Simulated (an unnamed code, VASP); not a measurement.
**One calculation of MnSi, two programs**

```
Mn Si
1.0
     0.00000    2.52722    2.52722
     2.52722    0.00000    2.52722
     2.52722    2.52722    0.00000
Mn Si
1 1
Direct
  0.00000 0.00000 0.00000
  0.25000 0.25000 0.25000
```

Alike in both runs: task single point; functional PBE-based screened hybrid with 40 % exact exchange with a share of 0.4 of exact exchange and HFSCREEN = 0.2; k mesh 5 × 5 × 5; occupations fermi-dirac, width 0.05 eV; collinear spin.

|  | VASP | unnamed code |
| --- | --- | --- |
| version | VASP 6.6.1 | unnamed code |
| potentials or method | VASP PAW PBE potentials, release 64 (Mn_pv, Si) | unnamed-code PAW |
| plane-wave cutoff (eV) | 520 | 420 |
| valence electrons in the cell | 17 | 19 |

```tsv
	VASP	unnamed code	unnamed code less VASP
gap on the k mesh at the Fermi level (eV)	none	none	-
net moment per atom (μB)	1.50	1.50	0.000
size of the moment on the site where the two differ most (μB)	3.61	3.39	-0.218
```

VASP's potentials were made for PBE, not for PBE-based screened hybrid with 40 % exact exchange. Site moments also hang on the region over which each program counts them. A gap of «none» marks a metal or a gap that the smearing closes. The functional is the same, so the differences come from potentials, cutoffs and numerics. VASP's potentials hold 17 valence electrons a cell and the unnamed code's 19, so a difference there can come from the potentials and not from the codes.

The k mesh is coarse, so the values compare programs but aren't converged. Noted on the unnamed code's run: the magnetic or orbital state may not be the lowest.

Time and hardware:

|  | VASP | unnamed code |
| --- | --- | --- |
| wall time | not given | 27 s |
| run on | 1 core | 2 threads |
| processor | Intel Xeon 8481C | AMD EPYC 7R13 (Zen 3) |
| GPUs | none | 1 NVIDIA H100 GPU |
| launch command | `mpirun -np 1 vasp_std > vasp.out` | not recorded |

Each time is that of a single run on a shared host, so it is rough. A time includes anything else that the run computed. The unnamed code was a development build. These times show the scale of the cost.
